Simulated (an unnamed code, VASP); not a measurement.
ZnS: VASP beside the unnamed code

```
CELL_PARAMETERS angstrom
3.40310 0.00000 0.00000
-1.70155 2.94717 0.00000
0.00000 0.00000 5.79613
ATOMIC_POSITIONS crystal
Zn 0.33333 0.66667 0.00659
Zn 0.66667 0.33333 0.50659
S 0.33333 0.66667 0.36941
S 0.66667 0.33333 0.86941
```

Change from the starting cell: volume scaled by 0.72, LAPW.

Alike in both runs: task single point; functional PBE; k mesh 10 × 10 × 6; occupations fermi-dirac, width 0.05 eV; no spin polarisation.

|  | VASP | unnamed code |
| --- | --- | --- |
| version | VASP 6.6.1 | unnamed code |
| potentials or method | VASP PAW PBE potentials, release 64 (Zn, S), cutoff 520 eV | all-electron LAPW, scalar-relativistic |

```tsv
	VASP	unnamed code	unnamed code less VASP
gap on the k mesh at the Fermi level (eV)	2.81	2.80	-0.009
pressure (GPa)	46.8	46.4	-0.31
traceless stress, the component that is largest in VASP (GPa)	0.05	0.02	-0.029
```

Both programs put the cell under a high pressure, so it lies far from rest at this level. The unnamed code ran all-electron here, and VASP with PAW potentials.

Time and hardware:

|  | VASP | unnamed code |
| --- | --- | --- |
| wall time | not given | 71 s |
| run on | 1 core | 1 thread |
| processor | Intel Xeon 8259CL | Intel Xeon Platinum 8375C (Ice Lake) |
| launch command | `mpirun -np 1 vasp_std > vasp.out` | `dft run input.yaml --threads 1 --pin off --max-ram 3072MiB --backend cpu --events-out ev --progress --plain --runs-dir out` |

Each time is that of a single run on a shared host, so it is rough. A run may also have computed things that aren't shown. The unnamed code was a development build. These times show the scale of the cost.
